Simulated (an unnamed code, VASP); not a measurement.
# Two plane-wave programs on TiInCuH4

File INCAR:

```
SYSTEM = TiInCuH4
PREC = Accurate
ENCUT = 520
EDIFF = 1E-6
ISMEAR = 0
SIGMA = 0.1
LREAL = .False.
LASPH = .True.
NELM = 80
ALGO = Normal
ISIF = 2
LWAVE = .False.
LCHARG = .False.
GGA = PE
NBANDS = 29
```

The input KPOINTS:

```
Automatic mesh
0
Gamma
  6 6 2
  0 0 0
```

Contents of POSCAR:

```
TiInCuH4
1.0
    3.3786263500      0.0000000000      0.0000000000
    0.0000000000      3.3786263500      0.0000000000
    0.0000000000      0.0000000000      8.2706949600
Ti In Cu H
1 1 1 4
Direct
    0.0000000000      0.0000000000      0.0592026600
    0.0000000000      0.0000000000      0.8228694200
    0.0000000000      0.0000000000      0.2803473100
    0.5000000000      0.0000000000      0.7477637300
    0.0000000000      0.5000000000      0.7477637300
    0.5000000000      0.0000000000      0.4789168200
    0.0000000000      0.5000000000      0.4789168200
```

Input for the unnamed code:

```yaml
crystal:
  lattice:
    - [3.37862635, 0.0, 0.0]
    - [0.0, 3.37862635, 0.0]
    - [0.0, 0.0, 8.27069496]
  atoms:
    - { symbol: Ti, position: [0.0, 0.0, 0.05920266] }
    - { symbol: In, position: [0.0, 0.0, 0.82286942] }
    - { symbol: Cu, position: [0.0, 0.0, 0.28034731] }
    - { symbol: H, position: [0.5, 0.0, 0.74776373] }
    - { symbol: H, position: [0.0, 0.5, 0.74776373] }
    - { symbol: H, position: [0.5, 0.0, 0.47891682] }
    - { symbol: H, position: [0.0, 0.5, 0.47891682] }
basis:
  ecutwfc: 420
kpoints:
  mp_grid: { grid: [6, 6, 2] }
hamiltonian:
  xc: pbe
scf:
  occupations: { method: gaussian, width: 0.1 }
  lower_state_search: "off"
output:
  forces: true
  stress: true
  eigenvalues: true
```

Alike in both runs: task single point; functional PBE; k mesh 6 × 6 × 2; occupations gaussian, width 0.1 eV; no spin polarisation.

|  | VASP | unnamed code |
| --- | --- | --- |
| version | VASP 6.6.1 | unnamed code |
| potentials or method | VASP PAW PBE potentials, release 64 (Ti_sv, In_d, Cu, H) | scalar-relativistic, plane waves, PAW |
| plane-wave cutoff (eV) | 520 | 420 |
| valence electrons in the cell | 40 | 48 |

VASP gave:

```
gap on the k mesh at the Fermi level (eV)                     : none
pressure (GPa)                                                : 24.8
traceless stress, the component that is largest in VASP (GPa) : 55.14
rms of the force components (eV/Å)                            : 4.787
```

Which values does the unnamed code return?

gap on the k mesh at the Fermi level (eV): none; pressure (GPa): 24.1; traceless stress, the component that is largest in VASP (GPa): 53.70; rms of the force components (eV/Å): 4.795.

Atom by atom the forces differ by 0.246 eV/Å (rms over components). A gap of «none» marks a metal or a gap that the smearing closes. VASP's potentials hold 40 valence electrons a cell and the unnamed code's 48, so a difference there can come from the potentials and not from the codes.

The k mesh is coarse, so the values compare programs but aren't converged.

Cost of the runs:

|  | unnamed code | VASP |
| --- | --- | --- |
| wall time | 4.2 s | not given |
| run on | 1 thread | 1 core |
| processor | Intel Xeon Platinum 8488C (Sapphire Rapids) | virtual AMD Turin |
| launch command | `dft run input.yaml --threads 1 --pin off --max-ram 2560MiB --backend cpu --events-out ev --progress --plain --runs-dir out` | `mpirun -np 1 vasp_std > vasp.out` |

Each run was timed once on a host shared with other jobs, which can slow it. A time includes anything else that the run computed. The unnamed code was a development build.
